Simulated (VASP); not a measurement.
# MgSn2N2 in VASP: further runs

The runs below take MgSn2N2 through single point, with PBE.

Everything below comes from runs of VASP 6.6.1. Logs are shortened: lines on timing, memory, paths and dates and some standing lists are left out, and cuts for length are marked.

## (1) The cell of the first run

The structure is hexagonal, space group P6/mmm (No. 191). The conventional cell has a = 5.258 Å, b = 5.258 Å, c = 5.662 Å, α = 90.00°, β = 90.00°, γ = 120.00°. Within 3.1 Å of Mg (site symmetry 6/mmm) lie 2 N at 2.27 Å and 6 Sn at 3.04 Å. Within 4.0 Å of Sn (site symmetry -6m2) lie 3 Mg at 3.04 Å and 3 Sn at 3.04 Å and 6 N at 3.79 Å. Within 1.5 Å of N (site symmetry 6mm) lie 1 N at 1.12 Å.

The cell was generated, and may not be a known phase.

## (2) Single point, PBE

Input file INCAR:

```
PREC = Accurate ; ENCUT = 600
EDIFF = 1E-6 ; ISMEAR = 0
SIGMA = 0.15 ; LREAL = False
LASPH = True ; NELM = 120
ALGO = Normal ; ISIF = 2
LWAVE = False ; LCHARG = False
GGA = PE ; NBANDS = 28
GGA_COMPAT = False
```

Input file KPOINTS:

```
Automatic mesh
0
Gamma
  3 3 3
```

Input file POSCAR:

```
MgSn2N2
1.0
    5.2583516865      0.0000000000      0.0000000000
   -2.6291758433      4.5538661426      0.0000000000
    0.0000000000      0.0000000000      5.6618386599
Mg Sn N
1 2 2
Direct
    0.0000000000      0.0000000000      0.5000000000
    0.3333333333      0.6666666667      0.5000118014
    0.6666666667      0.3333333333      0.4999881986
    0.0000000000      0.0000000000      0.0992519763
    0.0000000000      0.0000000000      0.9007480237
```

Potentials or basis: VASP PAW PBE potentials, release 64 (Mg, Sn_d, N).

The run is started by

```sh
$ cat potpaw_PBE.64/Mg/POTCAR potpaw_PBE.64/Sn_d/POTCAR potpaw_PBE.64/N/POTCAR > POTCAR
$ mpirun -np 1 vasp_std > vasp.out
```

OUTCAR:

```text
PREC = Accurate
   ENCUT = 600
   EDIFF = 1E-6
   ISMEAR = 0
   LREAL = False
   LASPH = True
   NELM = 120
   ISIF = 2
   GGA = PE

 ion  position               nearest neighbor table
   1  0.000  0.000  0.500-   4 2.27   5 2.27   2 3.04   3 3.04   3 3.04   2 3.04   3 3.04   2 3.04

   2  0.333  0.667  0.500-   1 3.04   1 3.04   1 3.04   3 3.04   3 3.04   3 3.04
   3  0.667  0.333  0.500-   1 3.04   1 3.04   1 3.04   2 3.04   2 3.04   2 3.04
   4  0.000  0.000  0.099-   5 1.12   1 2.27
   5  0.000  0.000  0.901-   4 1.12   1 2.27

  LATTYP: Found a hexagonal cell.
 ALAT       =     5.2583516865
 C/A-ratio  =     1.0767325956

  Lattice vectors:

 A1 = (   5.2583516865,   0.0000000000,   0.0000000000)
 A2 = (  -2.6291758433,   4.5538661426,   0.0000000000)
 A3 = (   0.0000000000,   0.0000000000,   5.6618386599)

Analysis of symmetry for initial positions (statically):
=====================================================================
 Subroutine PRICEL returns:
 Original cell was already a primitive cell.

 Routine SETGRP: Setting up the symmetry group for a
 hexagonal supercell.

 Subroutine GETGRP returns: Found 12 space group operations
 (whereof 12 operations were pure point group operations)
 out of a pool of 24 trial point group operations.

The static configuration has the point symmetry D_3d.

Analysis of symmetry for dynamics (positions and initial velocities):
=====================================================================
 Subroutine PRICEL returns:
 Original cell was already a primitive cell.

 Routine SETGRP: Setting up the symmetry group for a
 hexagonal supercell.

 Subroutine GETGRP returns: Found 12 space group operations
 (whereof 12 operations were pure point group operations)
 out of a pool of 24 trial point group operations.

The dynamic configuration has the point symmetry D_3d.

 Subroutine INISYM returns: Found 12 space group operations
 (whereof 12 operations are pure point group operations),
 and found     1 'primitive' translations

----------------------------------------------------------------------------------------

                                     Primitive cell

  volume of cell :     135.5774

[... 74 lines left out ...]
   ENCUT  =  600.0 eV  44.10 Ry    6.64 a.u.  10.50 10.50 11.31*2*pi/ulx,y,z
   NELM   =    120;   NELMIN=  2; NELMDL= -5     # of ELM steps
   EDIFF  = 0.1E-05   stopping-criterion for ELM
   LREAL  =      F    real-space projection
   EDIFFG = 0.1E-04   stopping-criterion for IOM
   NSW    =      0    number of steps for IOM
   IBRION =     -1    ionic relax: 0-MD 1-quasi-New 2-CG
   NFREE  =      0    steps in history (QN), initial steepest desc. (CG)
   ISIF   =      2    stress and relaxation
   ISYM   =      2    0-nonsym 1-usesym 2-fastsym
   POTIM  = 0.5000    time-step for ionic-motion
   TEBEG  =    0.0;   TEEND  =   0.0 temperature during run
   PSTRESS=    0.0 pullay stress
   NELECT =      40.0000    total number of electrons
   NUPDOWN=      -1.0000    fix difference up-down
   EMIN   =  10.00;   EMAX   =-10.00  energy-range for DOS
   EFERMI =   0.00;   METHOD = LEGACY
   ISMEAR =     0;   SIGMA  =   0.15  broadening in eV -4-tet -1-fermi 0-gaus
   EFERMI_NEDOS =   21; number of points for ismear=-14 and -15
   IALGO  =     38    algorithm
   IMIX   =      4    mixing-type and parameters
     AMIX     =   0.40;   BMIX     =  1.00
     AMIX_MAG =   1.60;   BMIX_MAG =  1.00
  volume/ion in A,a.u.               =      27.12       182.98
  Fermi-wavevector in a.u.,A,eV,Ry     =   1.089847  2.059513 16.160557  1.187767
  Thomas-Fermi vector in A             =   2.226059
   LORBIT       =      0    0 simple, 1 ext, 2 COOP (PROOUT), +10 PAW based schemes
   GGA     = PE    functional components
   LHFCALC =     F    Hartree Fock is set to
   AEXX    =    0.0000 exact exchange contribution
   IVDW    =     0    specifies the selected vdW correction
   LEPSILON=     F    determine dielectric tensor
   LRPA    =     F    only Hartree local field effects (RPA)
 non-spin polarized calculation
 Gauss-broadening in eV      SIGMA  =   0.15
  energy-cutoff  :      600.00
  volume of cell :      135.58
 maximum number of plane-waves:      4534
 NGX is ok and might be reduce to    42

 number of electron      40.0000014 magnetization

 Free energy of the ion-electron system (eV)
  ---------------------------------------------------
  ext. energy  EPLUGINS =         0.00000000
  ---------------------------------------------------
  free energy    TOTEN  =       -25.11672706 eV

  energy without entropy =      -25.08560981  energy(sigma->0) =      -25.10116843

 E-fermi :   2.9250     XC(G=0):  -8.0080

 val. band max:        2.9101631303   @ k =   0.3333   0.3333   0.3333
 cond. band min:       3.4051913382   @ k =   0.0000   0.0000   0.0000
 fundamental gap:      0.4950282079
 Fermi energy:         2.9249722094

 k-point     1 :       0.0000    0.0000    0.0000
  band No.  band energies     occupation
      1     -20.9899      2.00000
      2     -18.3231      2.00000
      3     -18.2902      2.00000
      4     -18.2902      2.00000
      5     -18.2623      2.00000
      6     -18.2623      2.00000
[... 206 lines left out ...]
     27      10.0359      0.00000
     28      10.0760      0.00000

------------------------ aborting loop because EDIFF is reached ----------------------------------------

  FORCE on cell =-STRESS in cart. coord.  units (eV):
  Direction    XX          YY          ZZ          XY          YZ          ZX
  --------------------------------------------------------------------------------------
  -------------------------------------------------------------------------------------
  Total        0.1800371      0.1800371      1.7221467     -0.0000000      0.0000000      0.0000000
  in kB        2.1275763      2.1275763     20.3513556     -0.0000000      0.0000000      0.0000000
  external PRESSURE =       8.2021694 kB  Pullay stress =       0.0000000 kB

 VOLUME and BASIS-vectors are now :
 -----------------------------------------------------------------------------
  energy-cutoff  :      600.00
  volume of cell :      135.58
      direct lattice vectors                 reciprocal lattice vectors
     5.258351687  0.000000000  0.000000000     0.190173663  0.109796815  0.000000000
    -2.629175843  4.553866143  0.000000000     0.000000000  0.219593631  0.000000000
     0.000000000  0.000000000  5.661838660     0.000000000  0.000000000  0.176621070

 POSITION                                       TOTAL-FORCE (eV/Angst)
 -----------------------------------------------------------------------------------
      0.00000      0.00000      2.83092         0.000000      0.000000      0.000000
     -0.00000      3.03591      2.83099        -0.000000      0.000000     -0.000073
      2.62918      1.51796      2.83085         0.000000     -0.000000      0.000073
      0.00000      0.00000      0.56195         0.000000      0.000000      1.259215
      0.00000      0.00000      5.09989         0.000000     -0.000000     -1.259215
 -----------------------------------------------------------------------------------
    total drift:                                0.000000      0.000000      0.000000

  FREE ENERGIE OF THE ION-ELECTRON SYSTEM (eV)
  ---------------------------------------------------
  free  energy   TOTEN  =       -25.1167270568 eV

  energy  without entropy=      -25.0856098090  energy(sigma->0) =      -25.10116843
```

stdout:

```text
POSCAR found type information on POSCAR MgSnN
 POSCAR found :  3 types and       5 ions
 scaLAPACK will be used
 LDA part: xc-table for (Slater+PW92), standard interpolation
 POSCAR, INCAR and KPOINTS ok, starting setup
 FFT: planning ... GRIDC
 FFT: planning ... GRID_SOFT
 FFT: planning ... GRID
 WAVECAR not read
 entering main loop
```

Run time: 57 s. Hardware: 1 thread of Intel Xeon 8481C, shared host; peak memory 0.28 GiB.

What came out:

| Item | Value |
| --- | --- |
| Free energy | -25.1167 eV |
| Pressure | 0.8 GPa |
| Largest force | 1.259 eV/Å |
| Band gap on the k mesh | zero (bands 20 and 21 overlap by 0.25 eV) |

Forces in eV/Å, atoms in the order of the input:
```
Mg   0.000  0.000  0.000
Sn   0.000  0.000  0.000
Sn   0.000  0.000  0.000
N    0.000  0.000  1.259
N    0.000  0.000 -1.259
```

Caveat: the k points lie up to 0.46 Å⁻¹ apart; the standard files for N, O and F lose accuracy on very short bonds; semilocal functionals underestimate gaps, and a narrow one can read as zero; spin-orbit coupling is left out, which moves the levels of the heavy elements; forces of over 1 eV/Å act on the atoms, so gaps and moduli don't describe the material at rest.

## (3) Single point, PBE

This run uses another cell than the first one, of 17.95 Å³/atom.

Input file INCAR:

```
ALGO = Normal ; EDIFF = 1E-6
ENCUT = 600 ; GGA = PE
GGA_COMPAT = F ; ISIF = 2
ISMEAR = 0 ; LASPH = T
LCHARG = F ; LREAL = F
LWAVE = F ; NBANDS = 28
NELM = 120 ; PREC = Accurate
SIGMA = 0.15
```

Input file KPOINTS:

```
k-points
0
Gamma
  2 2 4
```

Input file POSCAR:

```
MgSn2N2
1.0
    4.9711586071      0.0000000023      0.0000000000
   -2.4855793056      4.3051496389      0.0000000000
    0.0000000000      0.0000000000      4.1946271076
Mg Sn N
1 2 2
Direct
    0.0000000000      0.0000000000      0.4664667740
    0.3333333333      0.6666666667     -0.0335851705
    0.6666666667      0.3333333333     -0.0335851705
    0.3333333333      0.6666666667      0.4664109885
    0.6666666667      0.3333333333      0.4664109885
```

Potentials or basis: VASP PAW PBE potentials, release 64 (Mg, Sn_d, N).

The run is started by

```sh
$ cat potpaw_PBE.64/Mg/POTCAR potpaw_PBE.64/Sn_d/POTCAR potpaw_PBE.64/N/POTCAR > POTCAR
$ mpirun -np 1 vasp_std > vasp.out
```

OUTCAR:

```text
EDIFF = 1E-6
   ENCUT = 600
   GGA = PE
   ISIF = 2
   ISMEAR = 0
   LASPH = T
   LREAL = F
   NELM = 120
   PREC = Accurate

 ion  position               nearest neighbor table
   1  0.000  0.000  0.466-   2 3.55   3 3.55   3 3.55   2 3.55   3 3.55   2 3.55   2 3.55   3 3.55
                             3 3.55   2 3.55   2 3.55   3 3.55
   2  0.333  0.667  0.966-   4 2.10   4 2.10   3 2.87   3 2.87   3 2.87   1 3.55   1 3.55   1 3.55
                             1 3.55   1 3.55   1 3.55
   3  0.667  0.333  0.966-   5 2.10   5 2.10   2 2.87   2 2.87   2 2.87   1 3.55   1 3.55   1 3.55
                             1 3.55   1 3.55   1 3.55
   4  0.333  0.667  0.466-   2 2.10   2 2.10
   5  0.667  0.333  0.466-   3 2.10   3 2.10

  LATTYP: Found a hexagonal cell.
 ALAT       =     4.9711586071
 C/A-ratio  =     0.8437926526

  Lattice vectors:

 A1 = (   4.9711586071,   0.0000000023,   0.0000000000)
 A2 = (  -2.4855793056,   4.3051496389,   0.0000000000)
 A3 = (   0.0000000000,   0.0000000000,   4.1946271076)

Analysis of symmetry for initial positions (statically):
=====================================================================
 Subroutine PRICEL returns:
 Original cell was already a primitive cell.

 Routine SETGRP: Setting up the symmetry group for a
 hexagonal supercell.

 Subroutine GETGRP returns: Found 12 space group operations
 (whereof 12 operations were pure point group operations)
 out of a pool of 24 trial point group operations.

The static configuration has the point symmetry C_6v.

Analysis of symmetry for dynamics (positions and initial velocities):
=====================================================================
 Subroutine PRICEL returns:
 Original cell was already a primitive cell.

 Routine SETGRP: Setting up the symmetry group for a
 hexagonal supercell.

 Subroutine GETGRP returns: Found 12 space group operations
 (whereof 12 operations were pure point group operations)
 out of a pool of 24 trial point group operations.

The dynamic configuration has the point symmetry C_6v.

 Subroutine INISYM returns: Found 12 space group operations
 (whereof 12 operations are pure point group operations),
 and found     1 'primitive' translations

----------------------------------------------------------------------------------------

                                     Primitive cell

  volume of cell :      89.7717

  direct lattice vectors                    reciprocal lattice vectors
     4.971158607  0.000000002  0.000000000     0.201160349  0.116139982  0.000000000
    -2.485579306  4.305149639  0.000000000    -0.000000000  0.232279963  0.000000000
     0.000000000  0.000000000  4.194627108     0.000000000  0.000000000  0.238400214

  length of vectors
     4.971158607  4.971158607  4.194627108     0.232279963  0.232279963  0.238400214

  position of ions in fractional coordinates (direct lattice)
     0.000000000  0.000000000  0.466466774
     0.333333333  0.666666667  0.966414830
     0.666666667  0.333333333  0.966414830
     0.333333333  0.666666667  0.466410989
     0.666666667  0.333333333  0.466410989

  ion indices of the primitive-cell ions
   primitive index   ion index
                 1           1
                 2           2
[... 27 lines left out ...]

 Found      6 irreducible k-points:

 Following reciprocal coordinates:
            Coordinates               Weight
  0.000000  0.000000  0.000000      1.000000
  0.500000  0.000000  0.000000      3.000000
  0.000000  0.000000  0.250000      2.000000
  0.500000  0.000000  0.250000      6.000000
  0.000000  0.000000  0.500000      1.000000
  0.500000  0.000000  0.500000      3.000000
   k-points           NKPTS =      6   k-points in BZ     NKDIM =      6   number of bands    NBANDS=     28
   number of dos      NEDOS =    301   number of ions     NIONS =      5
   total plane-waves  NPLWV =  57600
   dimension x,y,z NGX =    40 NGY =   40 NGZ =   36
   dimension x,y,z NGXF=    80 NGYF=   80 NGZF=   72
   ions per type =               1   2   2
   NGX,Y,Z   is equivalent  to a cutoff of  13.38, 13.38, 14.27 a.u.
   NGXF,Y,Z  is equivalent  to a cutoff of  26.75, 26.75, 28.54 a.u.
 SYSTEM =  unknown system
   PREC   = accura    normal or accurate (medium, high low for compatibility)
   ISTART =      0    job   : 0-new  1-cont  2-samecut
   ICHARG =      2    charge: 1-file 2-atom 10-const
   ISPIN  =      1    spin polarized calculation?
   LNONCOLLINEAR =      F non collinear calculations
   LSORBIT =      F    spin-orbit coupling
   LASPH  =      T    aspherical Exc in radial PAW
   ENCUT  =  600.0 eV  44.10 Ry    6.64 a.u.   9.93  9.93  8.38*2*pi/ulx,y,z
   NELM   =    120;   NELMIN=  2; NELMDL= -5     # of ELM steps
   EDIFF  = 0.1E-05   stopping-criterion for ELM
   LREAL  =      F    real-space projection
   EDIFFG = 0.1E-04   stopping-criterion for IOM
   NSW    =      0    number of steps for IOM
   IBRION =     -1    ionic relax: 0-MD 1-quasi-New 2-CG
   NFREE  =      0    steps in history (QN), initial steepest desc. (CG)
   ISIF   =      2    stress and relaxation
   ISYM   =      2    0-nonsym 1-usesym 2-fastsym
   POTIM  = 0.5000    time-step for ionic-motion
   TEBEG  =    0.0;   TEEND  =   0.0 temperature during run
   PSTRESS=    0.0 pullay stress
   NELECT =      40.0000    total number of electrons
   NUPDOWN=      -1.0000    fix difference up-down
   EMIN   =  10.00;   EMAX   =-10.00  energy-range for DOS
   EFERMI =   0.00;   METHOD = LEGACY
   ISMEAR =     0;   SIGMA  =   0.15  broadening in eV -4-tet -1-fermi 0-gaus
   EFERMI_NEDOS =   21; number of points for ismear=-14 and -15
   IALGO  =     38    algorithm
   IMIX   =      4    mixing-type and parameters
     AMIX     =   0.40;   BMIX     =  1.00
     AMIX_MAG =   1.60;   BMIX_MAG =  1.00
  volume/ion in A,a.u.               =      17.95       121.16
  Fermi-wavevector in a.u.,A,eV,Ry     =   1.250398  2.362910 21.272658  1.563496
  Thomas-Fermi vector in A             =   2.384394
   LORBIT       =      0    0 simple, 1 ext, 2 COOP (PROOUT), +10 PAW based schemes
   GGA     = PE    functional components
   LHFCALC =     F    Hartree Fock is set to
   AEXX    =    0.0000 exact exchange contribution
   IVDW    =     0    specifies the selected vdW correction
   LEPSILON=     F    determine dielectric tensor
   LRPA    =     F    only Hartree local field effects (RPA)
 non-spin polarized calculation
 Gauss-broadening in eV      SIGMA  =   0.15
  energy-cutoff  :      600.00
  volume of cell :       89.77
 maximum number of plane-waves:      3016
 NGX is ok and might be reduce to    40

 number of electron      39.9999998 magnetization

 Free energy of the ion-electron system (eV)
  ---------------------------------------------------
  ext. energy  EPLUGINS =         0.00000000
  ---------------------------------------------------
  free energy    TOTEN  =       -20.60578227 eV

  energy without entropy =      -20.58136012  energy(sigma->0) =      -20.59357119

 E-fermi :   6.1265     XC(G=0): -10.1472

 val. band max:        5.9809344969   @ k =   0.5000   0.0000   0.2500
 cond. band min:       6.2435096681   @ k =   0.5000   0.0000   0.5000
 fundamental gap:      0.2625751712
 Fermi energy:         6.1265408238

 k-point     1 :       0.0000    0.0000    0.0000
  band No.  band energies     occupation
      1     -15.4651      2.00000
      2     -15.3437      2.00000
      3     -15.3437      2.00000
      4     -15.2305      2.00000
      5     -15.1734      2.00000
      6     -15.1734      2.00000
[... 175 lines left out ...]
     27      12.9222      0.00000
     28      13.0927      0.00000

------------------------ aborting loop because EDIFF is reached ----------------------------------------

  FORCE on cell =-STRESS in cart. coord.  units (eV):
  Direction    XX          YY          ZZ          XY          YZ          ZX
  --------------------------------------------------------------------------------------
  -------------------------------------------------------------------------------------
  Total       -0.0710679     -0.0710679      0.2033972      0.0000000      0.0000000     -0.0000000
  in kB       -1.2683659     -1.2683659      3.6300816      0.0000000      0.0000000     -0.0000000
  external PRESSURE =       0.3644499 kB  Pullay stress =       0.0000000 kB

 VOLUME and BASIS-vectors are now :
 -----------------------------------------------------------------------------
  energy-cutoff  :      600.00
  volume of cell :       89.77
      direct lattice vectors                 reciprocal lattice vectors
     4.971158607  0.000000002  0.000000000     0.201160349  0.116139982  0.000000000
    -2.485579306  4.305149639  0.000000000    -0.000000000  0.232279963  0.000000000
     0.000000000  0.000000000  4.194627108     0.000000000  0.000000000  0.238400214

 POSITION                                       TOTAL-FORCE (eV/Angst)
 -----------------------------------------------------------------------------------
      0.00000      0.00000      1.95665         0.000000     -0.000000     -0.000297
     -0.00000      2.87010      4.05375        -0.000000      0.000000     -0.000263
      2.48558      1.43505      4.05375         0.000000     -0.000000     -0.000263
     -0.00000      2.87010      1.95642        -0.000000      0.000000      0.000412
      2.48558      1.43505      1.95642         0.000000     -0.000000      0.000412
 -----------------------------------------------------------------------------------
    total drift:                               -0.000000     -0.000000     -0.000474

  FREE ENERGIE OF THE ION-ELECTRON SYSTEM (eV)
  ---------------------------------------------------
  free  energy   TOTEN  =       -20.6057822673 eV

  energy  without entropy=      -20.5813601204  energy(sigma->0) =      -20.59357119
```

stdout:

```text
POSCAR found type information on POSCAR MgSnN
 POSCAR found :  3 types and       5 ions
 scaLAPACK will be used
 LDA part: xc-table for (Slater+PW92), standard interpolation
 POSCAR, INCAR and KPOINTS ok, starting setup
 FFT: planning ... GRIDC
 FFT: planning ... GRID_SOFT
 FFT: planning ... GRID
 WAVECAR not read
 entering main loop
```

It took 27 s on 1 thread of Intel Xeon 8481C, shared host; peak memory 0.24 GiB.

Results:

```
Free energy            : -20.6058 eV
Pressure               : 0.0 GPa
Band gap on the k mesh : zero (bands 20 and 21 overlap by 0.52 eV)
```

Stress tensor (GPa, compression positive):
```
-0.13  0.00  0.00
 0.00 -0.13  0.00
 0.00  0.00  0.36
```

Caveat: the k points lie up to 0.73 Å⁻¹ apart, too coarse for converged energies and pressures of a metal; spin-orbit coupling is left out, which moves the levels of the heavy elements.

The gap in the log of VASP goes by the Fermi energy; the results here count the filled bands.